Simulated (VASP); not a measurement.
# ScAl3N4 (P1) in VASP: single point with PBEsol

Aim: the single point of ScAl3N4 with PBEsol.

Everything below comes from runs of VASP 6.6.1. Logs are shortened: lines on timing, memory, paths and dates and some standing lists are left out, and cuts for length are marked.

## (1) The cell of the first run

The typed cell holds 32 atoms: a = 6.517 Å, b = 11.287 Å, c = 4.851 Å, α = 90.00°, β = 90.00°, γ = 90.00°.

## (2) Single point, PBEsol

File INCAR:

```
SYSTEM = ScAl3N4
PREC = Accurate
ENCUT = 520
EDIFF = 1E-6
ISMEAR = -1
SIGMA = 0.05
LREAL = Auto
LASPH = .TRUE.
NELM = 80
ALGO = Normal
ISIF = 2
LWAVE = .FALSE.
LCHARG = .FALSE.
GGA = PS
NBANDS = 102
```

File KPOINTS:

```
Automatic mesh
0
Gamma
  2 2 2
  0.5 0.5 0.5
```

File POSCAR:

```
ScAl3N4
1.0
    6.5165190000      0.0000000000      0.0000000000
    0.0000000000     11.2869410000      0.0000000000
    0.0000000000      0.0000000000      4.8509530000
Al Sc N
12 4 16
Direct
    0.2397250000      0.0835320000      0.4836740000
    0.7700800000      0.0908640000      0.4732930000
    0.0000420000      0.8524230000      0.4919660000
    0.7641980000      0.5617130000      0.4983030000
    0.4733790000      0.8121100000      0.4701630000
    0.4794710000      0.1636810000      0.9830210000
    0.2311930000      0.4071430000      0.9666160000
    0.0012380000      0.6574180000      0.9656460000
    0.7702850000      0.4286420000      0.9957240000
    0.5184980000      0.6758470000      0.9742410000
    0.2236950000      0.9187980000      0.9885060000
    0.7823260000      0.9367980000      0.9830200000
    0.0019270000      0.3350060000      0.4613740000
    0.4864330000      0.3131840000      0.4456430000
    0.2364570000      0.5652700000      0.4683570000
    0.9812680000      0.1495770000      0.9429600000
    0.9935690000      0.1742200000      0.3659490000
    0.4901510000      0.1667450000      0.4107160000
    0.2642080000      0.4176400000      0.4191430000
    0.0034260000      0.6696920000      0.4251460000
    0.7501530000      0.4054660000      0.4119070000
    0.5151410000      0.6618760000      0.3831710000
    0.2151670000      0.9171800000      0.3883080000
    0.7713280000      0.9060530000      0.4184380000
    0.2539090000      0.0926820000      0.9061780000
    0.0009860000      0.3379690000      0.8856110000
    0.7728870000      0.0828070000      0.9157780000
    0.5078330000      0.3375870000      0.9332930000
    0.2170740000      0.5852970000      0.8854540000
    0.0036310000      0.8149570000      0.8799610000
    0.7493750000      0.5960630000      0.8502430000
    0.4794260000      0.8362590000      0.8836690000
```

Potentials or basis: VASP PAW PBE potentials, release 64 (Al, Sc_sv, N).

Launch:

```sh
cat potpaw_PBE.64/Al/POTCAR potpaw_PBE.64/Sc_sv/POTCAR potpaw_PBE.64/N/POTCAR > POTCAR
mpirun -np 1 vasp_std > vasp.out
```

OUTCAR:

```text
SYSTEM = ScAl3N4
   PREC = Accurate
   ENCUT = 520
   EDIFF = 1E-6
   ISMEAR = -1
   LREAL = Auto
   LASPH = .TRUE.
   NELM = 80
   ISIF = 2
   GGA = PS

 ion  position               nearest neighbor table
   1  0.240  0.084  0.484-  18 1.92  23 1.94  17 1.99  25 2.05  16 2.89   6 3.02   6 3.03  11 3.04
                             3 3.04  14 3.06   2 3.06  11 3.08  16 3.21  13 3.24
   2  0.770  0.091  0.473-  17 1.81  18 2.04  24 2.10  27 2.15  16 2.74  12 2.95  16 2.99  12 3.02
                             1 3.06   3 3.08  14 3.12  13 3.14   6 3.15   6 3.22
   3  0.000  0.852  0.492-  24 1.65  23 1.66  30 1.93  20 2.09  11 2.91  12 2.93  11 2.94  12 3.00
                             1 3.04   2 3.08   5 3.12   8 3.18
   4  0.764  0.562  0.498-  31 1.75  21 1.81  20 2.01  22 2.06   9 2.84   9 2.86   8 2.95  13 3.00
                            15 3.08  10 3.09   8 3.20  10 3.27  14 3.35
   5  0.473  0.812  0.470-  22 1.77  32 2.02  23 2.10  24 2.23  10 2.87  10 2.90  11 3.09   3 3.12
                            15 3.19  11 3.23
   6  0.479  0.164  0.983-  25 1.72  28 1.99  18 2.08  27 2.14  14 2.81   1 3.02   1 3.03  14 3.11
                             2 3.15   7 3.19   2 3.22  11 3.23  12 3.23  16 3.26  16 3.28
   7  0.231  0.407  0.967-  26 1.74  28 1.97  29 2.05  19 2.21  13 2.94  13 2.98  15 3.00   9 3.02
                            15 3.02  14 3.05   6 3.19   8 3.20  14 3.21  16 3.33
   8  0.001  0.657  0.966-  29 1.67  30 1.83  31 1.87  20 2.23   4 2.95   9 2.99  15 3.04  15 3.06
                            10 3.15   3 3.18   7 3.20   4 3.20  11 3.29
   9  0.770  0.429  0.996-  26 1.90  28 2.02  31 2.02  21 2.04   4 2.84   4 2.86  13 2.92   8 2.99
                             7 3.02  14 3.14  13 3.18  10 3.24
  10  0.518  0.676  0.974-  31 1.85  32 1.88  22 1.99  29 2.26   5 2.87   5 2.90   4 3.09   8 3.15
                             9 3.24  15 3.27   4 3.27  15 3.31  11 3.35
  11  0.224  0.919  0.989-  30 1.93  23 1.94  32 1.98  25 2.01  12 2.88   3 2.91   3 2.94   1 3.04
                            16 3.05   1 3.08   5 3.09   6 3.23   5 3.23   8 3.29  10 3.35
  12  0.782  0.937  0.983-  27 1.68  30 2.05  24 2.14  32 2.33  16 2.74  11 2.88   3 2.93   2 2.95
                             3 3.00   2 3.02   6 3.23
  13  0.002  0.335  0.461-  21 1.84  17 1.87  19 1.96  26 2.06   9 2.92   7 2.94   7 2.98   4 3.00
                            15 3.02  16 3.14   2 3.14  14 3.17   9 3.18   1 3.24  16 3.27  14 3.37
  14  0.486  0.313  0.446-  18 1.66  19 1.87  21 2.02  28 2.39  28 2.50   6 2.81   7 3.05   1 3.06
                             6 3.11   2 3.12   9 3.14  13 3.17   7 3.21  15 3.28   4 3.35  13 3.37
  15  0.236  0.565  0.468-  19 1.69  20 1.93  29 2.04  22 2.16   7 3.00  13 3.02   7 3.02   8 3.04
                             8 3.06   4 3.08   5 3.19  10 3.27  14 3.28  10 3.31
  16  0.981  0.150  0.943-  27 1.56  25 1.90  17 2.07  26 2.15  12 2.74   2 2.74   1 2.89   2 2.99
                            11 3.05  13 3.14   1 3.21   6 3.26  13 3.27   6 3.28   7 3.33
  17  0.994  0.174  0.366-   2 1.81  13 1.87   1 1.99  16 2.07
  18  0.490  0.167  0.411-  14 1.66   1 1.92   2 2.04   6 2.08
  19  0.264  0.418  0.419-  15 1.69  14 1.87  13 1.96   7 2.21
  20  0.003  0.670  0.425-  15 1.93   4 2.01   3 2.09   8 2.23
  21  0.750  0.405  0.412-   4 1.81  13 1.84  14 2.02   9 2.04
  22  0.515  0.662  0.383-   5 1.77  10 1.99   4 2.06  15 2.16
  23  0.215  0.917  0.388-   3 1.66  11 1.94   1 1.94   5 2.10
  24  0.771  0.906  0.418-   3 1.65   2 2.10  12 2.14   5 2.23
  25  0.254  0.093  0.906-   6 1.72  16 1.90  11 2.01   1 2.05
  26  0.001  0.338  0.886-   7 1.74   9 1.90  13 2.06  16 2.15
  27  0.773  0.083  0.916-  16 1.56  12 1.68   6 2.14   2 2.15
  28  0.508  0.338  0.933-   7 1.97   6 1.99   9 2.02  14 2.39  14 2.50
  29  0.217  0.585  0.885-   8 1.67  15 2.04   7 2.05  10 2.26
  30  0.004  0.815  0.880-   8 1.83  11 1.93   3 1.93  12 2.05
  31  0.749  0.596  0.850-   4 1.75  10 1.85   8 1.87   9 2.02
  32  0.479  0.836  0.884-  10 1.88  11 1.98   5 2.02  12 2.33

  LATTYP: Found a simple orthorhombic cell.
 ALAT       =     4.8509530000
 B/A-ratio  =     1.3433482040
 C/A-ratio  =     2.3267471361

  Lattice vectors:

 A1 = (   0.0000000000,   0.0000000000,   4.8509530000)
 A2 = (   6.5165190000,   0.0000000000,   0.0000000000)
 A3 = (   0.0000000000,  11.2869410000,   0.0000000000)

Analysis of symmetry for initial positions (statically):
=====================================================================
 Subroutine PRICEL returns:
 Original cell was already a primitive cell.

 Routine SETGRP: Setting up the symmetry group for a
 simple orthorhombic supercell.

 Subroutine GETGRP returns: Found  1 space group operations
 (whereof  1 operations were pure point group operations)
 out of a pool of  8 trial point group operations.

The static configuration has the point symmetry C_1 .

Analysis of symmetry for dynamics (positions and initial velocities):
=====================================================================
 Subroutine PRICEL returns:
[... 109 lines left out ...]
     0.076728081  0.000000000  0.000000000     0.500000000  0.000000000  0.000000000
     0.000000000  0.044298982  0.000000000     0.000000000  0.500000000  0.000000000
     0.000000000  0.000000000  0.103072530     0.000000000  0.000000000  0.500000000

  Length of vectors
     0.076728081  0.044298982  0.103072530

  Shift w.r.t. Gamma in fractional coordinates (k-lattice)
     0.500000000  0.500000000  0.500000000

 Subroutine IBZKPT returns following result:
 ===========================================

 Found      4 irreducible k-points:

 Following reciprocal coordinates:
            Coordinates               Weight
  0.250000  0.250000  0.250000      2.000000
 -0.250000 -0.250000  0.250000      2.000000
  0.250000 -0.250000 -0.250000      2.000000
 -0.250000  0.250000 -0.250000      2.000000
   k-points           NKPTS =      4   k-points in BZ     NKDIM =      4   number of bands    NBANDS=    102
   number of dos      NEDOS =    301   number of ions     NIONS =     32
   total plane-waves  NPLWV = 145152
   dimension x,y,z NGX =    48 NGY =   84 NGZ =   36
   dimension x,y,z NGXF=    96 NGYF=  168 NGZF=   72
   ions per type =              12   4  16
   NGX,Y,Z   is equivalent  to a cutoff of  12.25, 12.37, 12.34 a.u.
   NGXF,Y,Z  is equivalent  to a cutoff of  24.49, 24.74, 24.67 a.u.
 SYSTEM =  ScAl3N4
   PREC   = accura    normal or accurate (medium, high low for compatibility)
   ISTART =      0    job   : 0-new  1-cont  2-samecut
   ICHARG =      2    charge: 1-file 2-atom 10-const
   ISPIN  =      1    spin polarized calculation?
   LNONCOLLINEAR =      F non collinear calculations
   LSORBIT =      F    spin-orbit coupling
   LASPH  =      T    aspherical Exc in radial PAW
   ENCUT  =  520.0 eV  38.22 Ry    6.18 a.u.  12.12 20.99  9.02*2*pi/ulx,y,z
   NELM   =     80;   NELMIN=  2; NELMDL= -5     # of ELM steps
   EDIFF  = 0.1E-05   stopping-criterion for ELM
   LREAL  =      T    real-space projection
   EDIFFG = 0.1E-04   stopping-criterion for IOM
   NSW    =      0    number of steps for IOM
   IBRION =     -1    ionic relax: 0-MD 1-quasi-New 2-CG
   NFREE  =      0    steps in history (QN), initial steepest desc. (CG)
   ISIF   =      2    stress and relaxation
   ISYM   =      2    0-nonsym 1-usesym 2-fastsym
   POTIM  = 0.5000    time-step for ionic-motion
   TEBEG  =    0.0;   TEEND  =   0.0 temperature during run
   PSTRESS=    0.0 pullay stress
   NELECT =     160.0000    total number of electrons
   NUPDOWN=      -1.0000    fix difference up-down
   EMIN   =  10.00;   EMAX   =-10.00  energy-range for DOS
   EFERMI =   0.00;   METHOD = LEGACY
   ISMEAR =    -1;   SIGMA  =   0.05  broadening in eV -4-tet -1-fermi 0-gaus
   EFERMI_NEDOS =   21; number of points for ismear=-14 and -15
   IALGO  =     38    algorithm
   IMIX   =      4    mixing-type and parameters
     AMIX     =   0.40;   BMIX     =  1.00
     AMIX_MAG =   1.60;   BMIX_MAG =  1.00
  volume/ion in A,a.u.               =      11.15        75.24
  Fermi-wavevector in a.u.,A,eV,Ry     =   1.253070  2.367958 21.363639  1.570183
  Thomas-Fermi vector in A             =   2.386940
   LORBIT       =      0    0 simple, 1 ext, 2 COOP (PROOUT), +10 PAW based schemes
   GGA     = PS    functional components
   LHFCALC =     F    Hartree Fock is set to
   AEXX    =    0.0000 exact exchange contribution
   IVDW    =     0    specifies the selected vdW correction
   LEPSILON=     F    determine dielectric tensor
   LRPA    =     F    only Hartree local field effects (RPA)
 non-spin polarized calculation
  energy-cutoff  :      520.00
  volume of cell :      356.80
 maximum number of plane-waves:      9608
   NGX = 25   NGY = 41   NGZ = 19

 number of electron     160.0000003 magnetization

 Free energy of the ion-electron system (eV)
  ---------------------------------------------------
  ext. energy  EPLUGINS =         0.00000000
  ---------------------------------------------------
  free energy    TOTEN  =      -241.85784000 eV

  energy without entropy =     -241.85783999  energy(sigma->0) =     -241.85783999

 E-fermi :   7.3052     XC(G=0): -11.0933

 val. band max:        6.3284168147   @ k =   0.2500  -0.2500  -0.2500
 cond. band min:       8.2806336960   @ k =  -0.2500  -0.2500   0.2500
 fundamental gap:      1.9522168814
 Fermi energy:         7.3052263846

 k-point     1 :       0.2500    0.2500    0.2500
  band No.  band energies     occupation
      1     -41.0061      2.00000
      2     -40.6500      2.00000
      3     -40.5606      2.00000
      4     -39.5586      2.00000
      5     -21.2128      2.00000
      6     -20.3626      2.00000
[... 369 lines left out ...]
     91      10.6938      0.00000
     92      10.8615      0.00000
 [bands above 92 left out]

------------------------ aborting loop because EDIFF is reached ----------------------------------------

  FORCE on cell =-STRESS in cart. coord.  units (eV):
  Direction    XX          YY          ZZ          XY          YZ          ZX
  --------------------------------------------------------------------------------------
  -------------------------------------------------------------------------------------
  Total       55.8272641     53.5416066      0.9735558      4.7359516      6.7872887      0.4324282
  in kB      250.6905364    240.4268649      4.3717210     21.2666387     30.4781019      1.9418051
  external PRESSURE =     165.1630408 kB  Pullay stress =       0.0000000 kB

 VOLUME and BASIS-vectors are now :
 -----------------------------------------------------------------------------
  energy-cutoff  :      520.00
  volume of cell :      356.80
      direct lattice vectors                 reciprocal lattice vectors
     6.516519000  0.000000000  0.000000000     0.153456163  0.000000000  0.000000000
     0.000000000 11.286941000  0.000000000     0.000000000  0.088597965  0.000000000
     0.000000000  0.000000000  4.850953000     0.000000000  0.000000000  0.206145061

 POSITION                                       TOTAL-FORCE (eV/Angst)
 -----------------------------------------------------------------------------------
      1.56217      0.94282      2.34628         0.536895     -0.793118     -0.038516
      5.01824      1.02558      2.29592        -2.710144     -2.637248     -0.087483
      0.00027      9.62125      2.38650        -0.242870     -7.727320      2.558925
      4.97991      6.34002      2.41724        -0.683843      4.054511     -2.171514
      3.08478      9.16624      2.28074         1.097847      2.757630      1.478376
      3.12448      1.84746      4.76859         3.223359      2.030408      0.862058
[... 24 lines left out ...]
      4.88332      6.72773      4.12449        -0.277098     -2.452219      3.750447
      3.12419      9.43881      4.28664         0.462563      0.905896     -0.125893
 -----------------------------------------------------------------------------------
    total drift:                               -0.002941      0.014940      0.000999

  FREE ENERGIE OF THE ION-ELECTRON SYSTEM (eV)
  ---------------------------------------------------
  free  energy   TOTEN  =      -241.8578399965 eV

  energy  without entropy=     -241.8578399862  energy(sigma->0) =     -241.85783999
```

Wall time 2.7 min (1 thread of Intel Xeon Platinum 8559C (Emerald Rapids), shared host); peak memory 0.4 GiB.

What came out:

- Free energy: -241.8578 eV
- Pressure: 16.5 GPa
- Largest force: 19.289 eV/Å
- Band gap on the k mesh: 1.95 eV (least direct gap 1.97 eV)

Forces in eV/Å, atoms in the order of the input:
```
Al    0.537  -0.793  -0.039
Al   -2.710  -2.637  -0.087
Al   -0.243  -7.727   2.559
Al   -0.684   4.055  -2.172
Al    1.098   2.758   1.478
Al    3.223   2.030   0.862
Al    3.671   2.963   0.599
Al   -2.809   2.627   2.137
Al   -2.039  -0.597  -0.243
Al   -1.654  -0.597   1.095
Al    2.127  -1.780   0.042
Al   -2.243  -8.473   1.385
Sc    1.818   0.822   1.077
Sc    2.685  11.441   2.123
Sc    1.830  10.435   0.551
Sc   13.783  13.245   2.583
N     0.810  -5.193   1.604
N     0.864 -13.302  -2.053
N    -1.595  -7.651  -3.290
N    -2.764   0.471  -2.628
N    -1.611   2.998  -2.375
N     0.660  -1.195  -1.436
N     5.468   3.071  -1.577
N    -5.933   5.142  -2.737
N     0.733  -4.420  -2.351
N    -2.211  -0.521   1.099
N   -17.198  -5.126  -3.478
N    -0.618  -1.608  -0.062
N     5.228  -3.921   1.326
N    -0.408   5.030   0.381
N    -0.277  -2.452   3.750
N     0.463   0.906  -0.126
```

Stress tensor (GPa, compression positive):
```
25.07  2.13  0.19
 2.13 24.04  3.05
 0.19  3.05  0.44
```

Levels at points of the mesh, in eV from the valence-band top:
```tsv
k point	band 78	band 79	band 80	band 81	band 82	band 83
(0.25, 0.25, 0.25)	-0.83	-0.28	-0.03	1.97	2.25	2.71
```

Caveat: the k points lie up to 0.65 Å⁻¹ apart; the PAW data sets were made with another functional, which shifts forces and pressure a little; a shifted mesh leaves out Γ, where band edges can lie. A k mesh can miss the band edges.
